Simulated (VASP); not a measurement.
Set up this calculation in VASP 6.6.1, as the native input.

| Item | Value |
| --- | --- |
| Task | G0W0 quasiparticle levels |
| Functional | PBE |
| Potentials or basis | VASP PAW PBE potentials, release 64 (Pb_d_GW, Se_GW) |
| Cutoff | 500 eV |
| k mesh | 4 × 4 × 4 |
| Occupations | gaussian, width 0.01 eV |
| Spin | no spin polarisation |
| Dipole correction | no |
| GW scheme | G0W0 |
| GW iterations | 1 |
| Cutoff of the response function | 140 |
| Frequency points | 96 |
| Empty bands | 217 |
| Further INCAR settings | ALGO = EVGW0; EDIFF = 1e-08; NBANDS = 228 |

The system is PbSe.

```
Pb Se
1.0
     0.00000    3.06969    3.06969
     3.06969    0.00000    3.06969
     3.06969    3.06969    0.00000
Pb Se
1 1
Direct
  0.00000 0.00000 0.00000
  0.50000 0.50000 0.50000
```

The input as run:

POSCAR

```
PbSe
1.0
    0.0000000000      3.0696893648      3.0696893648
    3.0696893648      0.0000000000      3.0696893648
    3.0696893648      3.0696893648      0.0000000000
Pb Se
1 1
Direct
    0.0000000000      0.0000000000      0.0000000000
    0.5000000000      0.5000000000      0.5000000000
```

INCAR.step1

```
SYSTEM = PbSe
  PREC = Accurate
  ENCUT = 500
  EDIFF = 1E-8
  ISMEAR = 0
  SIGMA = 0.01
  LREAL = .False.
  LASPH = .True.
  NELM = 80
  ALGO = Normal
  LWAVE = .True.
  LCHARG = .False.
  GGA = PE
```

INCAR.step2

```
SYSTEM = PbSe
  PREC = Accurate
  ENCUT = 500
  EDIFF = 1E-8
  ISMEAR = 0
  SIGMA = 0.01
  LREAL = .False.
  LASPH = .True.
  NELM = 1
  ALGO = Exact
  LWAVE = .True.
  LCHARG = .False.
  GGA = PE
  NBANDS = 228
  LOPTICS = .True.
  ISTART = 1
```

INCAR.step3

```
SYSTEM = PbSe
  PREC = Accurate
  ENCUT = 500
  EDIFF = 1E-8
  ISMEAR = 0
  SIGMA = 0.01
  LREAL = .False.
  LASPH = .True.
  ALGO = EVGW0
  LWAVE = .False.
  LCHARG = .False.
  GGA = PE
  NELMGW = 1
  NBANDS = 228
  ENCUTGW = 140.0
  NOMEGA = 96
  PRECFOCK = Fast
  ISTART = 1
  NBANDSGW = 19
  OMEGAMAX = 20
```

KPOINTS

```
Automatic mesh
0
Gamma
  4 4 4
  0 0 0
```

Potentials or basis: VASP PAW PBE potentials, release 64 (Pb_d_GW, Se_GW).

Command:

```sh
$ cat potpaw_PBE.64/Pb_d_GW/POTCAR potpaw_PBE.64/Se_GW/POTCAR > POTCAR
$ cp INCAR.step1 INCAR
$ mpirun -np 1 vasp_std > vasp.out
$ cp INCAR.step2 INCAR
$ mpirun -np 1 vasp_std > vasp.out
$ cp INCAR.step3 INCAR
$ mpirun -np 1 vasp_std > vasp.out
```

It gave:

The quasiparticle gap is 0.65 eV. The least direct quasiparticle gap is 0.65 eV and the band gap of the starting levels on the mesh is 0.32 eV. The least direct gap of the starting levels on the mesh is 0.32 eV.

Caveat: the k points lie up to 0.44 Å⁻¹ apart; bands, screening cutoff and mesh are small and nothing is extrapolated, so the quasiparticle values aren't converged; spin-orbit coupling is left out, which moves the levels of the heavy elements.

It took 9.5 min on 1 thread of Intel Xeon 8259CL, on a shared host, peak memory 0.71 GiB.
